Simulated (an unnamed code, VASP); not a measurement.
# BiO in VASP and in the unnamed code

```
Bi O
1.0
     1.80073    1.03965    2.81138
    -1.80073    1.03965    2.81138
     0.00000   -2.07931    2.81138
Bi O
1 1
Cartesian
  0.0000 0.0000 0.0613
  0.0000 0.0000 2.2581
```

Alike in both runs: task single point; functional PBE; k mesh 6 × 6 × 6; occupations gaussian, width 0.1 eV; no spin polarisation.

```csv
,VASP,unnamed code
version,VASP 6.6.1,unnamed code
potentials or method,"VASP PAW PBE potentials, release 64 (Bi_d, O), cutoff 600 eV","scalar-relativistic, plane waves, PAW"
valence electrons in the cell,21,21
```

|  | VASP | unnamed code | unnamed code less VASP |
| --- | --- | --- | --- |
| gap on the k mesh at the Fermi level (eV) | none | none | - |
| rms of the force components (eV/Å) | 0.108 | 0.109 | +0.0008 |

Atom by atom the forces differ by 0.001 eV/Å (rms over components). A gap of «none» marks a metal or a gap that the smearing closes. With one functional, cell and mesh, what is left measures potentials, basis and numerics.

Spin-orbit coupling is off throughout.

Run times:

|  | VASP | unnamed code |
| --- | --- | --- |
| wall time | not given | 4.7 s |
| run on | 1 core | 1 thread |
| processor | Intel Xeon Platinum 8259CL (Skylake/Cascade Lake) | not recorded |
| launch command | `mpirun -np 1 vasp_std > vasp.out` | `dft run input.yaml --threads 1 --pin off --max-ram 1331MiB --backend cpu --events-out ev --progress --plain --runs-dir out` |

Each run was timed once on a host shared with other jobs, which can slow it. A time includes anything else that the run computed. The unnamed code was a development build.
